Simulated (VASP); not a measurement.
# ZnSe in VASP: a series of runs, part 2 of 2

VASP 6.6.1. Earlier steps stand in the parts before.

## Step 3: Single point, PBE

File INCAR:

```
PREC = Accurate
ENCUT = 520
EDIFF = 1E-6
ISMEAR = -1
SIGMA = 0.02
LREAL = False
LASPH = True
NELM = 80
ALGO = Normal
ISIF = 2
LWAVE = False
LCHARG = False
LDIPOL = True
IDIPOL = 3
DIPOL = 0.5 0.5 0.500
GGA = PE
NBANDS = 26
```

File KPOINTS:

```
Automatic mesh
0
Gamma
  6 5 1
```

File POSCAR:

```
ZnSe
1.0
    4.0536314812      0.0000000000      0.0000000000
    0.0000000000      5.7327006175      0.0000000000
    0.0000000000      0.0000000000     18.0268000000
Zn Se
2 2
Direct
    0.0000000000      0.8380195923      0.4824675157
    0.5000000000      0.3380182750      0.5175328881
    0.5000000000      0.6619806122      0.4336723251
    0.0000000000      0.1619815204      0.5663272711
```

Potentials or basis: VASP PAW PBE potentials, release 64 (Zn, Se).

Started as:

```sh
$ cat potpaw_PBE.64/Zn/POTCAR potpaw_PBE.64/Se/POTCAR > POTCAR
$ mpirun -np 1 vasp_std > vasp.out
```

OUTCAR:

```text
PREC = Accurate
   ENCUT = 520
   EDIFF = 1E-6
   ISMEAR = -1
   LREAL = False
   LASPH = True
   NELM = 80
   ISIF = 2
   GGA = PE

 ion  position               nearest neighbor table
   1  0.000  0.838  0.482-   4 2.39   3 2.43   3 2.43
   2  0.500  0.338  0.518-   3 2.39   4 2.43   4 2.43
   3  0.500  0.662  0.434-   2 2.39   1 2.43   1 2.43
   4  0.000  0.162  0.566-   1 2.39   2 2.43   2 2.43

  LATTYP: Found a simple orthorhombic cell.
 ALAT       =     4.0536314812
 B/A-ratio  =     1.4142135624
 C/A-ratio  =     4.4470742058

  Lattice vectors:

 A1 = (   4.0536314812,   0.0000000000,   0.0000000000)
 A2 = (   0.0000000000,   5.7327006175,   0.0000000000)
 A3 = (   0.0000000000,   0.0000000000,  18.0268000000)

Analysis of symmetry for initial positions (statically):
=====================================================================
 Subroutine PRICEL returns:
 Original cell was already a primitive cell.

 Routine SETGRP: Setting up the symmetry group for a
 simple orthorhombic supercell.

 Subroutine GETGRP returns: Found  4 space group operations
 (whereof  2 operations were pure point group operations)
[... 165 lines left out ...]
 Fermi energy:        -3.7911176472

 k-point     1 :       0.0000    0.0000    0.0000
  band No.  band energies     occupation
      1     -16.5264      2.00000
      2     -15.9765      2.00000
      3     -10.5918      2.00000
      4     -10.4257      2.00000
      5     -10.4118      2.00000
      6     -10.3297      2.00000
[... 337 lines left out ...]
     25       3.8595      0.00000
     26       3.8600      0.00000

------------------------ aborting loop because EDIFF is reached ----------------------------------------

 vacuum level on the upper side and lower side of the slab       (xc-potential included)        -0.074        -0.075

  FORCE on cell =-STRESS in cart. coord.  units (eV):
  Direction    XX          YY          ZZ          XY          YZ          ZX
  --------------------------------------------------------------------------------------
  -------------------------------------------------------------------------------------
  Total       -1.3513040      0.1331730      0.0636755      0.0000000      0.0000000      0.0000000
  in kB       -5.1682256      0.5093363      0.2435348      0.0000000      0.0000000      0.0000000
  external PRESSURE =      -1.4717849 kB  Pullay stress =       0.0000000 kB

 VOLUME and BASIS-vectors are now :
 -----------------------------------------------------------------------------
  energy-cutoff  :      520.00
  volume of cell :      418.91
      direct lattice vectors                 reciprocal lattice vectors
     4.053631481  0.000000000  0.000000000     0.246692381  0.000000000  0.000000000
     0.000000000  5.732700617  0.000000000     0.000000000  0.174437855  0.000000000
     0.000000000  0.000000000 18.026800000     0.000000000  0.000000000  0.055472962

 POSITION                                       TOTAL-FORCE (eV/Angst)
 -----------------------------------------------------------------------------------
      0.00000      4.80412      8.69735         0.000000     -0.003715     -0.003907
      2.02682      1.93776      9.32946         0.000000     -0.003715      0.003907
      2.02682      3.79494      7.81772         0.000000      0.003715     -0.025232
      0.00000      0.92859     10.20907         0.000000      0.003715      0.025232
 -----------------------------------------------------------------------------------
    total drift:                                0.000000     -0.002262      0.011929

  FREE ENERGIE OF THE ION-ELECTRON SYSTEM (eV)
  ---------------------------------------------------
  free  energy   TOTEN  =       -11.3796546222 eV

  energy  without entropy=      -11.3796546222  energy(sigma->0) =      -11.37965462

 vacuum level on the upper side and lower side of the slab         1.521         1.520
```

OSZICAR:

```text
N       E                     dE             d eps       ncg     rms          rms(c)
DAV:   1     0.204870949168E+03    0.20487E+03   -0.13513E+04   632   0.107E+03
DAV:   2     0.131478121571E+02   -0.19172E+03   -0.18687E+03   786   0.232E+02
DAV:   3    -0.114672131185E+02   -0.24615E+02   -0.24453E+02   732   0.812E+01
DAV:   4    -0.122133314047E+02   -0.74612E+00   -0.74513E+00   746   0.143E+01
DAV:   5    -0.122258996083E+02   -0.12568E-01   -0.12566E-01   764   0.178E+00    0.654E+00
DAV:   6    -0.114177348649E+02    0.80816E+00   -0.17475E+00   874   0.281E+01    0.494E+00
DAV:   7    -0.113804136581E+02    0.37321E-01   -0.98502E-01   712   0.557E+00    0.175E+00
DAV:   8    -0.113781662848E+02    0.22474E-02   -0.38526E-02   746   0.209E+00    0.473E-01
DAV:   9    -0.113786126455E+02   -0.44636E-03   -0.10097E-02   738   0.126E+00    0.132E-01
DAV:  10    -0.113790446603E+02   -0.43201E-03   -0.13733E-03   702   0.518E-01    0.793E-02
DAV:  11    -0.113794554894E+02   -0.41083E-03   -0.43706E-04   692   0.184E-01    0.205E-02
DAV:  12    -0.113795468865E+02   -0.91397E-04   -0.69451E-05   720   0.568E-02    0.121E-02
DAV:  13    -0.113796041075E+02   -0.57221E-04   -0.85477E-06   594   0.220E-02    0.491E-03
DAV:  14    -0.113796322131E+02   -0.28106E-04   -0.33551E-06   598   0.810E-03    0.173E-03
DAV:  15    -0.113796496267E+02   -0.17414E-04   -0.23314E-06   568   0.100E-02    0.128E-03
DAV:  16    -0.113796518537E+02   -0.22271E-05   -0.18294E-07   552   0.499E-03    0.538E-04
DAV:  17    -0.113796541220E+02   -0.22683E-05   -0.22965E-07   490   0.147E-03    0.223E-04
DAV:  18    -0.113796546222E+02   -0.50021E-06   -0.41801E-08   512   0.169E-03
   1 F= -.11379655E+02 E0= -.11379655E+02  d E =-.622823E-11
```

stdout:

```text
POSCAR found type information on POSCAR ZnSe
 POSCAR found :  2 types and       4 ions
 scaLAPACK will be used
 LDA part: xc-table for (Slater+PW92), standard interpolation
 POSCAR, INCAR and KPOINTS ok, starting setup
 FFT: planning ... GRIDC
 FFT: planning ... GRID_SOFT
 FFT: planning ... GRID
 WAVECAR not read
 entering main loop
```

Wall time 2.6 min (1 thread of Intel Xeon Platinum 8259CL at 2.50GHz (Skylake/Cascade Lake), shared host); peak memory 0.5 GiB.

What came out:

- Free energy: -11.3797 eV
- Largest force: 0.026 eV/Å
- Band gap on the k mesh: 2.40 eV

Forces in eV/Å, atoms in the order of the input:
```
Zn   0.000 -0.004 -0.004
Zn   0.000 -0.004  0.004
Se   0.000  0.004 -0.025
Se   0.000  0.004  0.025
```

## Step 4: Relaxation of the atoms, PBE

File INCAR:

```
SYSTEM = ZnSe
PREC = Accurate
ENCUT = 450
EDIFF = 1E-7
ISMEAR = -1
SIGMA = 0.02
LREAL = .FALSE.
LASPH = .TRUE.
NELM = 120
ALGO = Normal
ISIF = 2
LWAVE = .FALSE.
LCHARG = .FALSE.
LDIPOL = .TRUE.
IDIPOL = 3
DIPOL = 0.5 0.5 0.500
GGA = PE
IBRION = 2
NSW = 60
EDIFFG = -0.01
GGA_COMPAT = .FALSE.
NELMIN = 4
NELMDL = -8
```

File KPOINTS:

```
regular mesh
0
G
  6 5 1
  0 0 0
```

File POSCAR:

```
ZnSe
1.0
    4.0536314812      0.0000000000      0.0000000000
    0.0000000000      5.7327006175      0.0000000000
    0.0000000000      0.0000000000     18.0268000000
Zn Se
2 2
Direct
    0.0000000000      0.8750000000      0.4437832632
    0.5000000000      0.3750000000      0.5562167368
    0.5000000000      0.6250000000      0.4437832632
    0.0000000000      0.1250000000      0.5562167368
```

Started as:

```sh
$ cat potpaw_PBE.64/Zn/POTCAR potpaw_PBE.64/Se/POTCAR > POTCAR
$ mpirun -np 1 vasp_std > vasp.out
```

Wall time 33 min (1 thread of Intel Xeon 8259CL, shared host); peak memory 0.45 GiB.

It converged, with:

* Free energy: -11.3787 eV
* Energy gained by relaxing: 239.7 meV/atom
* Ionic steps: 20
* Largest force after relaxing: 0.010 eV/Å
* Band gap on the k mesh: 2.39 eV

Forces on the atoms (eV/Å):
```
Zn   0.000 -0.006  0.005
Zn   0.000 -0.006 -0.005
Se   0.000  0.006 -0.008
Se   0.000  0.006  0.008
```

Step by step:
```tsv
step	energy change (eV)	largest force (eV/Å)	pressure (GPa)
1	0.0000	1.1971	-0.74
2	-0.1746	1.0463	-0.58
3	-0.4875	0.9465	-0.12
4	-0.4533	1.5809	0.35
5	-0.5294	1.3929	0.28
6	-0.6780	1.1998	0.10
7	-0.9225	0.4247	-0.47
8	-0.9247	0.4266	-0.53
9	-0.9248	0.4244	-0.52
10	-0.9458	0.2726	-0.41
11	-0.9584	0.0404	-0.24
12	-0.9584	0.0377	-0.23
13	-0.9586	0.0218	-0.22
14	-0.9587	0.0143	-0.21
15	-0.9587	0.0171	-0.20
16	-0.9588	0.0126	-0.20
17	-0.9588	0.0103	-0.19
18	-0.9588	0.0211	-0.18
19	-0.9588	0.0126	-0.19
20	-0.9588	0.0097	-0.19
```

Final structure:
```
CELL_PARAMETERS angstrom
4.05363 0.00000 0.00000
0.00000 5.73270 0.00000
0.00000 0.00000 18.02680
ATOMIC_POSITIONS crystal
Zn 0.00000 0.83851 0.48208
Zn 0.50000 0.33851 0.51792
Se 0.50000 0.66149 0.43346
Se 0.00000 0.16149 0.56654
```

Levels at points of the mesh, in eV from the valence-band top:
```
           k point  band 16  band 17  band 18  band 19  band 20  band 21
(0.00, 0.00, 0.00)    -1.20    -0.82     0.00     2.39     3.19     3.70
(0.50, 0.00, 0.00)    -1.74    -0.89    -0.89     3.49     3.49     4.31
```

## Step 5: Summary

```tsv
task	cell	cutoff (eV)	gap on the mesh (eV)	largest force (eV/Å)
single point	as given, atomic positions A	520	1.45	1.20
single point	as given, atomic positions B	520	2.40	0.03
relaxation of the atoms	atoms relaxed, atomic positions A	450	2.39	0.01
```

Alike in all rows: level PBE; potentials or basis VASP PAW PBE potentials, release 64 (Zn, Se); no spin polarisation; k mesh 6 × 5 × 1; smearing fermi-dirac 0.02 eV.

Absolute energies hang on the potentials; compare differences alone.
